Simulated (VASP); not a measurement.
# CoO (Fm-3m) in VASP: single point with PBE+U

Aim: the single point of CoO with PBE+U.

Everything below comes from runs of VASP 6.6.1. Logs are shortened: lines on timing, memory, paths and dates and some standing lists are left out, and cuts for length are marked.

## Step 1: The cell of the first run

The structure is cubic, space group Fm-3m (No. 225). Conventional cell: a = 4.263 Å, b = 4.263 Å, c = 4.263 Å, α = 90.00°, β = 90.00°, γ = 90.00°. Co (site symmetry m-3m) has 6 O at 2.13 Å within 2.8 Å. O (site symmetry m-3m) has 6 Co at 2.13 Å within 2.8 Å.

## Step 2: Single point, PBE+U, collinear spin, ferromagnetic start

Contents of INCAR:

```
SYSTEM = CoO
ALGO = Normal
EDIFF = 1E-6
ENCUT = 600
GGA = PE
GGA_COMPAT = .False.
ISIF = 2
ISMEAR = 0
ISPIN = 2
LASPH = .True.
LCHARG = .True.
LDAU = .True.
LDAUJ = 0 0
LDAUL = 2 -1
LDAUPRINT = 1
LDAUTYPE = 2
LDAUU = 8 0
LELF = .True.
LMAXMIX = 4
LORBIT = 11
LREAL = .False.
LVHAR = .True.
LWAVE = .False.
MAGMOM = 2.95 0.04
NBANDS = 18
NELM = 200
PREC = Accurate
SIGMA = 0.05
```

Contents of KPOINTS:

```
k-points
0
Gamma
  8 8 8
  0 0 0
```

Contents of POSCAR:

```
CoO
1.0
    0.0000000000      2.1315016600      2.1315016600
    2.1315016600      0.0000000000      2.1315016600
    2.1315016600      2.1315016600      0.0000000000
Co O
1 1
Direct
    0.0000000000      0.0000000000      0.0000000000
    0.5000000000      0.5000000000      0.5000000000
```

Potentials or basis: VASP PAW PBE potentials, release 64 (Co, O).

On the command line:

```
> cat potpaw_PBE.64/Co/POTCAR potpaw_PBE.64/O/POTCAR > POTCAR
> mpirun -np 1 vasp_std > vasp.out
```

OUTCAR:

```text
SYSTEM = CoO
   EDIFF = 1E-6
   ENCUT = 600
   GGA = PE
   ISIF = 2
   ISMEAR = 0
   ISPIN = 2
   LASPH = .True.
   LORBIT = 11
   LREAL = .False.
   NELM = 200
   PREC = Accurate

 ion  position               nearest neighbor table
   1  0.000  0.000  0.000-   2 2.13   2 2.13   2 2.13   2 2.13   2 2.13   2 2.13
   2  0.500  0.500  0.500-   1 2.13   1 2.13   1 2.13   1 2.13   1 2.13   1 2.13

  LATTYP: Found a face centered cubic cell.
 ALAT       =     4.2630033200

  Lattice vectors:

 A1 = (   0.0000000000,   2.1315016600,   2.1315016600)
 A2 = (   2.1315016600,   0.0000000000,   2.1315016600)
 A3 = (   2.1315016600,   2.1315016600,   0.0000000000)

Analysis of symmetry for initial positions (statically):
=====================================================================
 Subroutine PRICEL returns:
 Original cell was already a primitive cell.

 Routine SETGRP: Setting up the symmetry group for a
 face centered cubic supercell.

 Subroutine GETGRP returns: Found 48 space group operations
 (whereof 48 operations were pure point group operations)
 out of a pool of 48 trial point group operations.

The static configuration has the point symmetry O_h .

Analysis of symmetry for dynamics (positions and initial velocities):
=====================================================================
 Subroutine PRICEL returns:
 Original cell was already a primitive cell.

 Routine SETGRP: Setting up the symmetry group for a
 face centered cubic supercell.

 Subroutine GETGRP returns: Found 48 space group operations
 (whereof 48 operations were pure point group operations)
 out of a pool of 48 trial point group operations.

The dynamic configuration has the point symmetry O_h .

Analysis of structural, dynamic, and magnetic symmetry:
=====================================================================
 Subroutine PRICEL returns:
 Original cell was already a primitive cell.

 Routine SETGRP: Setting up the symmetry group for a
[... 166 lines left out ...]
  0.0000 -0.0000  0.0000  0.0000  0.0833

 occupancies and eigenvectors

  o =  0.0833  v =  0.0000  0.0000  0.0000  0.0000  0.0000  0.0000 -0.0000 -0.9999  0.0000 -0.0109      0.0000  0.0000  0.0000  0.0000  0.0000  0.0000  0.0000  0.0000  0.0000  0.0000
  o =  0.0833  v =  0.0000  0.0000  0.0000  0.0000  0.0000  0.0000  0.0000  0.0109  0.0000 -0.9999      0.0000  0.0000  0.0000  0.0000  0.0000  0.0000  0.0000  0.0000  0.0000  0.0000
  o =  0.6865  v =  0.0000  0.0000  0.0000  0.0000  0.0000  1.0000  0.0000  0.0000  0.0000  0.0000      0.0000  0.0000  0.0000  0.0000  0.0000  0.0000  0.0000  0.0000  0.0000  0.0000
  o =  0.6865  v =  0.0000  0.0000  0.0000  0.0000  0.0000  0.0000 -0.9857  0.0000  0.1684  0.0000      0.0000  0.0000  0.0000  0.0000  0.0000  0.0000  0.0000  0.0000  0.0000  0.0000
  o =  0.6865  v =  0.0000  0.0000  0.0000  0.0000  0.0000  0.0000  0.1684  0.0000  0.9857  0.0000      0.0000  0.0000  0.0000  0.0000  0.0000  0.0000  0.0000  0.0000  0.0000  0.0000
  o =  0.9832  v =  0.0000  0.2841 -0.0000  0.9588 -0.0000  0.0000  0.0000  0.0000  0.0000  0.0000      0.0000  0.0000  0.0000  0.0000  0.0000  0.0000  0.0000  0.0000  0.0000  0.0000
  o =  0.9832  v =  0.0000  0.9588 -0.0000 -0.2841 -0.0000  0.0000  0.0000  0.0000  0.0000  0.0000      0.0000  0.0000  0.0000  0.0000  0.0000  0.0000  0.0000  0.0000  0.0000  0.0000
  o =  0.9832  v =  1.0000  0.0000  0.0000  0.0000  0.0000  0.0000  0.0000  0.0000  0.0000  0.0000      0.0000  0.0000  0.0000  0.0000  0.0000  0.0000  0.0000  0.0000  0.0000  0.0000
  o =  1.0358  v =  0.0000  0.0000 -0.0209  0.0000  0.9998  0.0000  0.0000  0.0000  0.0000  0.0000      0.0000  0.0000  0.0000  0.0000  0.0000  0.0000  0.0000  0.0000  0.0000  0.0000
  o =  1.0358  v =  0.0000 -0.0000 -0.9998  0.0000 -0.0209  0.0000  0.0000  0.0000  0.0000  0.0000      0.0000  0.0000  0.0000  0.0000  0.0000  0.0000  0.0000  0.0000  0.0000  0.0000

 number of electron      15.0000008 magnetization       3.0000177

 Free energy of the ion-electron system (eV)
  ---------------------------------------------------
  ext. energy  EPLUGINS =         0.00000000
  ---------------------------------------------------
  free energy    TOTEN  =        -9.23030811 eV

  energy without entropy =       -9.22178589  energy(sigma->0) =       -9.22604700

 E-fermi :   6.5437     XC(G=0): -12.3460

 val. band max:        6.5384653473   @ k =   0.5000   0.3750   0.0000
 cond. band min:       6.5437986754   @ k =   0.5000   0.3750   0.1250
 fundamental gap:      0.0053333281
 Fermi energy:         6.5437356159

 spin component 1

 k-point     1 :       0.0000    0.0000    0.0000
  band No.  band energies     occupation
      1     -12.1251      1.00000
      2       0.2197      1.00000
      3       0.2197      1.00000
      4       1.0680      1.00000
      5       1.0680      1.00000
      6       1.0680      1.00000
[... 1001 lines left out ...]
     17      36.2526      0.00000
     18      38.1717      0.00000

 [... further k-points ...]
[... 5 lines left out ...]
  --------------------------------------------------------------------------------------
  -------------------------------------------------------------------------------------
  Total       -0.3926697     -0.3926697     -0.3926697      0.0000000      0.0000000      0.0000000
  in kB      -32.4826152    -32.4826152    -32.4826152      0.0000000      0.0000000      0.0000000
  external PRESSURE =     -32.4826152 kB  Pullay stress =       0.0000000 kB

 VOLUME and BASIS-vectors are now :
 -----------------------------------------------------------------------------
  energy-cutoff  :      600.00
  volume of cell :       19.37
      direct lattice vectors                 reciprocal lattice vectors
     0.000000000  2.131501660  2.131501660    -0.234576407  0.234576407  0.234576407
     2.131501660  0.000000000  2.131501660     0.234576407 -0.234576407  0.234576407
     2.131501660  2.131501660  0.000000000     0.234576407  0.234576407 -0.234576407

 POSITION                                       TOTAL-FORCE (eV/Angst)
 -----------------------------------------------------------------------------------
      0.00000      0.00000      0.00000         0.000000      0.000000      0.000000
      2.13150      2.13150      2.13150         0.000000      0.000000      0.000000
 -----------------------------------------------------------------------------------
    total drift:                                0.000000     -0.000000     -0.000000

  FREE ENERGIE OF THE ION-ELECTRON SYSTEM (eV)
  ---------------------------------------------------
  free  energy   TOTEN  =        -9.2303081101 eV

  energy  without entropy=       -9.2217858852  energy(sigma->0) =       -9.22604700

 total charge

# of ion       s       p       d       tot
------------------------------------------
    1        0.293   0.358   7.219   7.869
    2        1.549   3.450   0.000   4.999
--------------------------------------------------
tot          1.842   3.808   7.219  12.869

 magnetization (x)

# of ion       s       p       d       tot
------------------------------------------
    1        0.021   0.018   2.789   2.828
    2        0.015   0.196   0.000   0.210
--------------------------------------------------
tot          0.035   0.214   2.789   3.038
```

OSZICAR:

```text
N       E                     dE             d eps       ncg     rms          rms(c)
DAV:   1     0.944796329608E+02    0.94480E+02   -0.73196E+03  2152   0.108E+03
DAV:   2    -0.375377298655E+01   -0.98233E+02   -0.84448E+02  2230   0.242E+02
DAV:   3    -0.101693723580E+02   -0.64156E+01   -0.63006E+01  2340   0.657E+01
DAV:   4    -0.102354240980E+02   -0.66052E-01   -0.66005E-01  2440   0.644E+00
DAV:   5    -0.102365571555E+02   -0.11331E-02   -0.11329E-02  2534   0.824E-01    0.164E+01
DAV:   6    -0.912005674380E+01    0.11165E+01   -0.14368E+01  2498   0.728E+01    0.238E+01
DAV:   7    -0.902264396787E+01    0.97413E-01   -0.19178E+00  2272   0.267E+01    0.108E+01
DAV:   8    -0.913664278657E+01   -0.11400E+00   -0.18602E-01  2456   0.435E+00    0.551E+00
DAV:   9    -0.921394771952E+01   -0.77305E-01   -0.99722E-02  2372   0.358E+00    0.962E-01
DAV:  10    -0.922529355953E+01   -0.11346E-01   -0.20046E-02  2452   0.193E+00    0.278E-01
DAV:  11    -0.922770967839E+01   -0.24161E-02   -0.40533E-03  2584   0.127E+00    0.186E-01
DAV:  12    -0.922997846847E+01   -0.22688E-02   -0.26066E-03  2354   0.596E-01    0.135E-01
DAV:  13    -0.923032242953E+01   -0.34396E-03   -0.54944E-04  2530   0.259E-01    0.531E-02
DAV:  14    -0.923030816597E+01    0.14264E-04   -0.78952E-05  2748   0.152E-01    0.149E-02
DAV:  15    -0.923030804444E+01    0.12153E-06   -0.15169E-05  2382   0.351E-02    0.776E-03
DAV:  16    -0.923030811006E+01   -0.65616E-07   -0.15176E-06  1652   0.148E-02
   1 F= -.92303081E+01 E0= -.92260470E+01  d E =-.852222E-02  mag=     3.0000
```

stdout:

```text
POSCAR found type information on POSCAR CoO
 POSCAR found :  2 types and       2 ions
 scaLAPACK will be used
 LDA part: xc-table for (Slater+PW92), standard interpolation
 POSCAR, INCAR and KPOINTS ok, starting setup
 FFT: planning ... GRIDC
 FFT: planning ... GRID_SOFT
 FFT: planning ... GRID
 WAVECAR not read
 entering main loop
```

It took 20 s on 1 thread of Intel Xeon 8481C, shared host; peak memory 0.16 GiB.

What came out:

* Free energy: -9.2303 eV
* Pressure: -3.2 GPa
* Band gap on the k mesh: zero (filled and empty bands overlap)
* Net moment: 3.00 μB per cell
* Site moments: Co +2.83; O +0.21 μB
* Valence electrons inside the program's atomic spheres: Co 7.87; O 5.00

Levels at points of the mesh, in eV from the Fermi level:
Spin up:
| k point | band 5 | band 6 | band 7 | band 8 | band 9 | band 10 | band 11 | band 12 | band 13 | band 14 |
| --- | --- | --- | --- | --- | --- | --- | --- | --- | --- | --- |
| (0.00, 0.00, 0.00) | -5.48 | -5.48 | -1.58 | -1.58 | -1.58 | 2.41 | 16.90 | 16.90 | 16.90 | 18.30 |
| (0.50, 0.00, 0.00) | -4.94 | -4.94 | -3.33 | -0.21 | -0.21 | 6.48 | 10.61 | 14.75 | 14.75 | 20.04 |
| (0.50, 0.50, 0.00) | -5.30 | -4.64 | -4.64 | -2.81 | -2.81 | 7.12 | 10.94 | 11.31 | 17.13 | 17.13 |
Spin down:
| k point | band 3 | band 4 | band 5 | band 6 | band 7 | band 8 | band 9 | band 10 |
| --- | --- | --- | --- | --- | --- | --- | --- | --- |
| (0.00, 0.00, 0.00) | -1.20 | -1.20 | -1.16 | -1.16 | -1.16 | 2.90 | 4.75 | 4.75 |
| (0.50, 0.00, 0.00) | -2.67 | -2.67 | -0.03 | -0.03 | 0.23 | 6.71 | 6.77 | 6.77 |
| (0.50, 0.50, 0.00) | -2.41 | -2.41 | -2.18 | -0.07 | -0.07 | 5.29 | 5.54 | 8.23 |

Eigenvalues of the final occupation matrices:
```tsv
site	spin	trace	eigenvalues
site 1 d	1	5.02	0.98 0.98 0.98 1.04 1.04
site 1 d	2	2.23	0.08 0.08 0.69 0.69 0.69
```

Caveat: the cell stands under tension; a cell with one magnetic atom can't hold antiferromagnetic order, which such compounds often take.
